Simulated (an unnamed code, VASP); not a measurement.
**Two plane-wave programs on SnGeH**

The input INCAR:

```
  PREC = Accurate
  ENCUT = 410
  EDIFF = 1E-6
  ISMEAR = 0
  SIGMA = 0.05
  LREAL = False
  LASPH = True
  NELM = 200
  ALGO = Normal
  ISIF = 2
  LWAVE = False
  LCHARG = True
  ISPIN = 2
  MAGMOM = 0 0 1
  LORBIT = 11
  LDIPOL = True
  IDIPOL = 3
  DIPOL = 0.5 0.5 0.300
  GGA = PE
  IVDW = 12
  LELF = True
  LVHAR = True
  LVACPOTAV = True
  NBANDS = 26
  GGA_COMPAT = False
  NELMDL = -8
```

KPOINTS

```
regular mesh
0
Gamma
  6 6 1
```

Contents of POSCAR:

```
SnGeH
1.0
    4.3384064002      0.0000000000      0.0000000000
   -2.1692032001      3.7571701546      0.0000000000
    0.0000000000      0.0000000000     18.1770937328
Ge Sn H
1 1 1
Direct
    0.3333333333      0.6666666667      0.2628084447
    0.6666666667      0.3333333333      0.2200571807
    0.4444444444      1.1111111111      0.4168484712
```

Input for the unnamed code:

```yaml
crystal:
  lattice:
    - [4.3384064002, 0.0, 0.0]
    - [-2.1692032001, 3.7571701546, 0.0]
    - [0.0, 0.0, 18.1770937328]
  atoms:
    - { symbol: Ge, position: [0.3333333333, 0.6666666667, 0.2628084447] }
    - { symbol: Sn, position: [0.6666666667, 0.3333333333, 0.2200571807] }
    - { symbol: H, position: [0.4444444444, 1.1111111111, 0.4168484712], spin: 1.0 }
basis:
  ecutwfc: 420
kpoints:
  mp_grid: { grid: [6, 6, 1] }
hamiltonian:
  xc: pbe
  pseudopotentials: { kind: paw, paw: { folder: soft_1 } }
  dispersion: d3bj
scf:
  occupations: { method: gaussian, width: 0.05 }
output:
  forces: true
  eigenvalues: true
  populations: true
magnetization:
  spin_polarized: true
efield:
  axis: 3
  dipole_correction: true
  ramp_width: 0.04
```

Alike in both runs: task single point; functional PBE; dispersion D3(BJ); k mesh 6 × 6 × 1; occupations gaussian, width 0.05 eV; collinear spin.

|  | VASP | unnamed code |
| --- | --- | --- |
| version | VASP 6.6.1 | unnamed code |
| potentials or method | VASP PAW PBE potentials, release 64 (Ge_d, Sn_d, H) | scalar-relativistic, plane waves, PAW |
| plane-wave cutoff (eV) | 410 | 420 |
| valence electrons in the cell | 29 | 29 |

```tsv
	VASP	unnamed code	unnamed code less VASP
gap on the k mesh at the Fermi level (eV)	0.15	0.15	+0.001
least direct gap on the mesh (eV)	0.15	0.15	+0.001
rms of the force components (eV/Å)	0.042	0.041	-0.0005
net moment per atom (μB)	0.33	0.33	0.000
size of the moment on the site where the two differ most (μB)	0.37	0.87	+0.503
```

Site moments also hang on the region over which each program counts them. Atom by atom the forces differ by 0.001 eV/Å (rms over components). The unnamed code's warnings: stability check not made.

Time and hardware:

|  | unnamed code | VASP |
| --- | --- | --- |
| wall time | 33 s | not given |
| run on | 1 thread | 1 core |
| processor | Arm Neoverse V1 | virtual AMD Turin |
| launch command | `dft run input.yaml --threads 1 --pin off --max-ram 3072MiB --backend cpu --events-out ev --progress --plain --runs-dir out` | `mpirun -np 1 vasp_std > vasp.out` |

Each time is that of a single run on a host shared with other jobs, which can slow it. A run may also have computed things that aren't shown. The unnamed code was a development build. These times show the scale of the cost.
